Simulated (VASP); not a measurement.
Runs of VASP 6.6.1 on CuSb2. The structure is that of space group P-3m1 (No. 164), or close to it. The cells are those of the table. 

```csv
cell,gap on the mesh (eV),pressure (GPa),largest force (eV/Å)
"a = 4.081, b = 4.081, c = 5.035 Å, angles 90.0, 90.0, 120.0°, 3 atoms",none,-1.4,0.02
"a = 4.111, b = 4.111, c = 5.105 Å, angles 90.0, 90.0, 120.0°, 3 atoms",none,-2.2,0.02
"a = 4.032, b = 4.032, c = 4.961 Å, angles 90.0, 90.0, 120.0°, 3 atoms",none,-0.1,(b)
"a = 4.032, b = 4.032, c = 4.961 Å, angles 88.5, 90.0, 120.0°, 3 atoms",none,0.1,0.11
"a = 4.132, b = 4.132, c = 5.195 Å, angles 90.0, 90.0, 120.0°, 3 atoms",none,(a),0.02
```

Alike in all rows: task single point; level PBE; potentials or basis VASP PAW PBE potentials, release 64 (Cu, Sb); no spin polarisation; k mesh 10 × 10 × 8; cutoff (eV) 520; smearing gaussian 0.05 eV.

Task: Estimate the missing entries.

Result: (a) -2.5; (b) 0.12.

Caveats: spin-orbit coupling is left out, which moves the levels of the heavy elements.

A k mesh can miss the band edges, and the runs leave out spin-orbit coupling on Sb.

A gap of «none» marks levels without a gap at the run's occupations.

Cost: 5 timed runs behind this (PBE single point; inputs of 3 atoms) took 45 s to 2.7 min of wall time each (median 66 s), on one MPI rank of Intel Xeon 6975P-C (Granite Rapids). Launch command: `mpirun -np 1 vasp_std > vasp.out`. The hosts were shared with other jobs.
